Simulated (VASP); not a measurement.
Write the native input for VASP 6.6.1 that does the following.

| Quantity | Value |
| --- | --- |
| Task | single point |
| Functional | LDA |
| Potentials or basis | VASP PAW LDA potentials, release 64 (B, N) |
| Cutoff | 520 eV |
| k mesh | 12 × 12 × 1 |
| Occupations | gaussian, width 0.02 eV |
| Spin | no spin polarisation |
| Dipole correction | yes |
| Further INCAR settings | ALGO = Normal; EDIFF = 1e-06; NBANDS = 11; NELMDL = -8 |

The structure of BN lies in POSCAR:

```
BN
1.0
    2.3010000000      0.0000000000      0.0000000000
   -1.1505000000      1.9927244541      0.0000000000
    0.0000000000      0.0000000000     28.0000000000
B N
1 1
Direct
    0.3333333333      0.6666666667      0.5153035714
    0.6666666667      0.3333333333      0.4846964286
```

The input as run:

INCAR

```
PREC     = Accurate       # precision mode
ENCUT    = 520            # plane-wave cutoff, eV
EDIFF    = 1E-6           # SCF threshold, eV
ISMEAR   = 0              # smearing method
SIGMA    = 0.02           # smearing width, eV
LREAL    = F              # projectors in reciprocal space
LASPH    = T              # aspherical terms in the spheres
NELM     = 120            # most SCF steps
ALGO     = Normal         # electronic algorithm
ISIF     = 2              # what is computed and relaxed
LWAVE    = F              # write WAVECAR
LCHARG   = F              # write CHGCAR
LDIPOL   = T            
IDIPOL   = 3            
DIPOL    = 0.5 0.5 0.500
NBANDS   = 11             # bands
GGA_COMPAT= F            
NELMDL   = -8
```

KPOINTS

```
Automatic mesh
0
Gamma
  12 12 1
```

Potentials or basis: VASP PAW LDA potentials, release 64 (B, N).

Launch:

```bash
$ cat potpaw_LDA.64/B/POTCAR potpaw_LDA.64/N/POTCAR > POTCAR
$ mpirun -np 1 vasp_std > vasp.out
```

It gave:

* Largest force: 7.494 eV/Å
* Band gap on the k mesh: zero (band 4 reaches -3.02 eV, above the bottom of band 5 at -4.84 eV)

It took 32 s on 1 thread of Intel(R) Xeon(R) Platinum 8375C CPU @ 2.90GHz (Ice Lake), with other jobs on the host, peak memory 0.2 GiB.
